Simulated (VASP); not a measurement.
**CdI2: electric field gradients with PBEsol**

CdI2:

```
CELL_PARAMETERS angstrom
4.28644 0.00000 0.00000
-2.14322 3.71217 0.00000
0.00000 0.00000 6.85900
ATOMIC_POSITIONS crystal
Cd 0.00000 0.00000 0.00000
I 0.33333 0.66667 0.24920
I 0.66667 0.33333 0.75080
```

This cell differs from its parent crystal: equal xx and yy strain of +1 %.

```yaml
Program: VASP 6.6.1
Task: electric field gradients
Functional: PBEsol
Potentials_or_basis: VASP PAW PBE potentials, release 64 (Cd, I)
Cutoff: 400 eV
k_mesh: 8 × 8 × 5
Occupations: fermi-dirac, width 0.03 eV
Spin: no spin polarisation
Dipole_correction: no
Further_INCAR_settings: ALGO = Normal; EDIFF = 1e-08; NBANDS = 20
```

* Pressure: -1.1 GPa
* Largest force: 0.155 eV/Å
* Band gap on the k mesh: 2.29 eV (least direct gap 2.36 eV)
* Largest electric field gradient by atom: Cd +3.3; I -65.6 V/Å²

Forces in eV/Å, atoms in the order of the input:
```
Cd   0.000  0.000  0.000
I    0.000  0.000 -0.155
I    0.000  0.000  0.155
```

Stress tensor (GPa, compression positive):
```
-1.24  0.00  0.00
 0.00 -1.24  0.00
 0.00  0.00 -0.82
```

Levels at points of the mesh, in eV from the valence-band top:
| k point | band 9 | band 10 | band 11 | band 12 | band 13 | band 14 | band 15 | band 16 | band 17 | band 18 |
| --- | --- | --- | --- | --- | --- | --- | --- | --- | --- | --- |
| (0.00, 0.00, 0.00) | -0.31 | -0.31 | -0.18 | -0.18 | -0.08 | 2.29 | 4.30 | 6.21 | 6.21 | 8.29 |
| (0.50, 0.00, 0.00) | -2.69 | -1.93 | -1.51 | -0.68 | -0.12 | 2.58 | 4.89 | 5.86 | 6.42 | 7.55 |

Electric field gradients, principal values (V/Å²):
| atom | least | middle | greatest (by size) |
| --- | --- | --- | --- |
| 1 Cd | -1.651 | -1.653 | 3.304 |
| 2 I | 32.794 | 32.794 | -65.588 |
| 3 I | 32.794 | 32.794 | -65.588 |

It took 46 s on 1 thread of Intel(R) Xeon(R) Platinum 8488C (Sapphire Rapids), with other jobs on the host, peak memory 0.21 GiB.

Caveat: the cell differs from its parent crystal (equal xx and yy strain of +1 %); without QUAD_EFG the Cq values of the log hold for a quadrupole moment of 1 mb, not for the nuclei; the PAW data sets were made with another functional, which shifts forces and pressure a little; spin-orbit coupling is left out, which moves the levels of the heavy elements; this functional lacks dispersion, which binds layers or chains, so the pressure and a relaxed spacing across them are unreliable. A k mesh can miss the band edges.
